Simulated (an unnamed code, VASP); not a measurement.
**Two plane-wave programs on C**

```
C
1.0
    -0.18827    1.69441    1.69441
     1.69441   -0.18827    1.69441
     1.69441    1.69441   -0.18827
C
2
Direct
  0.50000 0.50000 0.50000
  0.75000 0.75000 0.75000
```

Alike in both runs: task single point; functional r2SCAN; k mesh 12 × 12 × 12; occupations gaussian, width 0.05 eV; no spin polarisation.

|  | VASP | unnamed code |
| --- | --- | --- |
| version | VASP 6.6.1 | unnamed code |
| potentials or method | VASP PAW PBE potentials, release 64 (C_h) | scalar-relativistic, plane waves, PAW |
| plane-wave cutoff (eV) | 1430 | 500 |
| valence electrons in the cell | 8 | 8 |

|  | VASP | unnamed code | unnamed code less VASP |
| --- | --- | --- | --- |
| gap on the k mesh at the Fermi level (eV) | 2.71 | 2.71 | 0.000 |
| least direct gap on the mesh (eV) | 3.99 | 3.99 | +0.002 |
| pressure (GPa) | 13.7 | 14.4 | +0.63 |
| traceless stress, the component that is largest in VASP (GPa) | 69.53 | 69.60 | +0.066 |
| rms of the force components (eV/Å) | 1.239 | 1.256 | +0.0176 |

VASP's potentials were made for PBE, not for r2SCAN. Atom by atom the forces differ by 0.018 eV/Å (rms over components).

Run times:

|  | VASP | unnamed code |
| --- | --- | --- |
| wall time | not given | 2.6 s |
| run on | 1 core | 1 thread |
| processor | Intel Xeon Platinum 8488C (Sapphire Rapids) | Intel Xeon Platinum 8259CL (Skylake/Cascade Lake) |
| launch command | `mpirun -np 1 vasp_std > vasp.out` | `dft run input.yaml --threads 1 --pin off --max-ram 2560MiB --backend cpu --events-out ev --progress --plain --runs-dir out` |

Each time is that of a single run on a shared host, so it is rough. A time includes anything else that the run computed. The unnamed code was a development build.
